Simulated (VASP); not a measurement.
Cu36CO: single point with PBE+D3(BJ)

System: Cu36CO, a slab with vacuum.

```xyz
38
Lattice="7.1267 0.0000 0.0000 -1.7817 7.3461 0.0000 0.0000 0.0000 27.4961" Properties=species:S:1:pos:R:3 pbc="T T T"
Cu    1.7817    1.7285    8.5000
Cu    5.3451    1.7285    8.5000
Cu    3.5634    3.4570    8.9321
Cu    0.0000    3.4570    8.9321
Cu    5.3451    5.1855    9.3642
Cu    1.7817    5.1855    9.3642
Cu    0.0000    6.9140    9.7964
Cu    3.5634    6.9140    9.7964
Cu    3.5634    1.2964   10.2285
Cu    0.0000    1.2964   10.2285
Cu    5.3451    3.0249   10.6606
Cu    1.7817    3.0249   10.6606
Cu    0.0000    4.7533   11.0927
Cu    3.5634    4.7533   11.0927
Cu    1.7817    6.4818   11.5249
Cu    5.3451    6.4818   11.5249
Cu    5.3451    0.8642   11.9570
Cu    1.7817    0.8642   11.9570
Cu   -0.0157    2.5879   12.4199
Cu    3.5852    2.5863   12.4147
Cu    1.7782    4.3118   12.8369
Cu    5.3482    4.2959   12.8415
Cu    3.5628    6.0121   13.2651
Cu   -0.0016    6.0282   13.2963
Cu   -0.0019    0.4099   13.6848
Cu    3.5638    0.4123   13.6899
Cu    1.7851    2.2018   14.1160
Cu    5.3539    2.1857   14.2444
Cu    3.5640    3.8807   14.6230
Cu    0.0024    3.8856   14.6368
Cu    5.3353    5.5888   14.9877
Cu    1.7940    5.5932   15.0003
Cu    1.7903   -0.0849   15.4745
Cu    5.3465   -0.0284   15.3976
Cu    3.5331    1.6631   15.8134
Cu    0.0500    1.6504   15.8319
C    -0.1234    8.3994   17.0372
O    -0.0597    8.6091   18.1904
```

```
Program                : VASP 6.6.1
Task                   : single point
Functional             : PBE
Dispersion             : D3(BJ)
Potentials or basis    : VASP PAW PBE potentials, release 64 (Cu, C, O)
Cutoff                 : 520 eV
k mesh                 : 4 × 4 × 1
Occupations            : gaussian, width 0.1 eV
Spin                   : no spin polarisation
Dipole correction      : yes
Further INCAR settings : LREAL = Auto; ALGO = Normal; EDIFF = 1e-06; NBANDS = 228
```

```yaml
Largest_force: 0.690 eV/Å
Band_gap_on_the_k_mesh: zero (bands 203 and 204 overlap by 0.68 eV)
Dispersion_energy_per_atom: -0.413 eV
```

Forces on the atoms (eV/Å):
```
Cu  -0.002  0.071  0.416
Cu  -0.003  0.101  0.369
Cu   0.032 -0.036  0.043
Cu  -0.030 -0.037  0.044
Cu  -0.013  0.024 -0.004
Cu   0.001  0.058 -0.007
Cu   0.013 -0.021 -0.200
Cu  -0.002 -0.017 -0.196
Cu   0.000 -0.131 -0.394
Cu  -0.006 -0.102 -0.356
Cu   0.007  0.010 -0.161
Cu   0.002 -0.012 -0.055
Cu  -0.007  0.096  0.028
Cu   0.013  0.038 -0.060
Cu  -0.024 -0.006 -0.036
Cu   0.009 -0.057 -0.060
Cu  -0.001  0.024  0.238
Cu   0.000 -0.005  0.187
Cu  -0.005 -0.005  0.001
Cu   0.002 -0.001  0.003
Cu  -0.002  0.001 -0.009
Cu   0.004  0.003 -0.001
Cu   0.007  0.005  0.001
Cu   0.000  0.010 -0.007
Cu   0.001  0.000  0.006
Cu   0.002  0.003  0.007
Cu   0.000 -0.004  0.006
Cu   0.004  0.000  0.001
Cu   0.003 -0.001  0.014
Cu   0.001  0.004  0.018
Cu   0.002 -0.005  0.025
Cu  -0.002 -0.006  0.022
Cu   0.001 -0.025 -0.009
Cu  -0.002 -0.004  0.027
Cu  -0.021 -0.005  0.049
Cu  -0.014  0.006  0.022
C   -0.012 -0.097 -0.652
O    0.039  0.123  0.678
```

Levels at points of the mesh, in eV from the Fermi level:
```tsv
k point	band 199	band 200	band 201	band 202	band 203	band 204	band 205	band 206	band 207	band 208
(0.00, 0.00, 0.00)	-0.81	-0.74	-0.70	-0.34	-0.27	-0.15	-0.01	0.22	0.33	0.66
(0.50, 0.00, 0.00)	-0.70	-0.58	-0.34	-0.17	0.25	0.27	0.48	0.60	0.82	0.89
(0.00, 0.50, 0.00)	-0.74	-0.53	-0.48	-0.46	-0.34	-0.28	0.00	0.23	0.41	0.72
(0.50, 0.50, 0.00)	-0.32	-0.28	-0.24	-0.07	0.32	0.57	0.64	0.70	0.84	1.01
```

Wall time 3.8 min on 1 × NVIDIA H100 80GB with 1 thread of Intel Xeon 8481C (shared host), peak memory 3 GiB.

With open d or f shells a metallic result of PBE can be an artefact of self-interaction; +U or a hybrid may open a gap.
